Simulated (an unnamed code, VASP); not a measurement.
**WS2 in VASP and in the unnamed code**

The input INCAR:

```
SYSTEM = WS2
ALGO = Normal ; DIPOL = 0.5 0.5 0.255
EDIFF = 1E-6 ; ENCUT = 400
GGA = PE ; GGA_COMPAT = .FALSE.
IDIPOL = 3 ; ISIF = 2
ISMEAR = 0 ; IVDW = 12
LASPH = .TRUE. ; LCHARG = .FALSE.
LDIPOL = .TRUE. ; LREAL = .FALSE.
LWAVE = .FALSE. ; NBANDS = 20
NELM = 120 ; NELMDL = -8
PREC = Accurate ; SIGMA = 0.05
```

Contents of KPOINTS:

```
k-points
0
G
  9 9 1
  0 0 0
```

Contents of POSCAR:

```
WS2
1.0
    3.1595943651      0.0000000000      0.0000000000
   -1.5797971825      2.7362889858      0.0000000000
    0.0000000000      0.0000000000     23.8037626951
W S
1 2
Direct
    0.0000000000      0.0000000000      0.2552512706
    0.3333333333      0.6666666667      0.3214567985
    0.3333333333      0.6666666667      0.1890457428
```

Input for the unnamed code:

```yaml
crystal:
  lattice:
    - [3.1595988782, 0.0, 0.0]
    - [-1.5797994391, 2.7362928943, 0.0]
    - [0.0, 0.0, 23.8037644961]
  atoms:
    - { symbol: W, position: [0.0, 0.0, 0.2552512702] }
    - { symbol: S, position: [0.3333333333, 0.6666666667, 0.321456812] }
    - { symbol: S, position: [0.3333333333, 0.6666666667, 0.1890457285] }
basis:
  ecutwfc: 420
kpoints:
  mp_grid: { grid: [9, 9, 1] }
hamiltonian:
  xc: pbe
  pseudopotentials: { kind: paw, paw: { folder: soft_1 } }
  dispersion: d3bj
scf:
  occupations: { method: gaussian, width: 0.05 }
output:
  forces: true
  eigenvalues: true
efield:
  axis: 3
  dipole_correction: true
  ramp_width: 0.04
```

Alike in both runs: task single point; functional PBE; dispersion D3(BJ); k mesh 9 × 9 × 1; occupations gaussian, width 0.05 eV; no spin polarisation.

|  | VASP | unnamed code |
| --- | --- | --- |
| version | VASP 6.6.1 | unnamed code |
| potentials or method | VASP PAW PBE potentials, release 64 (W_sv, S), cutoff 400 eV | scalar-relativistic, plane waves, PAW |
| valence electrons in the cell | 26 | 26 |

|  | VASP | unnamed code | unnamed code less VASP |
| --- | --- | --- | --- |
| gap on the k mesh at the Fermi level (eV) | 1.92 | 1.92 | -0.003 |
| least direct gap on the mesh (eV) | 1.92 | 1.92 | -0.003 |

Spin-orbit coupling is off throughout.

Cost of the runs:

|  | VASP | unnamed code |
| --- | --- | --- |
| wall time | not given | 5.1 s |
| run on | 1 core | 1 thread |
| processor | Intel Xeon Platinum 8259CL (Skylake/Cascade Lake) | Arm Neoverse V2 |
| launch command | `mpirun -np 1 vasp_std > vasp.out` | `dft run input.yaml --threads 1 --pin off --max-ram 3072MiB --backend cpu --events-out ev --progress --plain --runs-dir out` |

Each time is that of a single run on a shared host, so it is rough. A time includes anything else that the run computed. The unnamed code was a development build. These times show the scale of the cost.
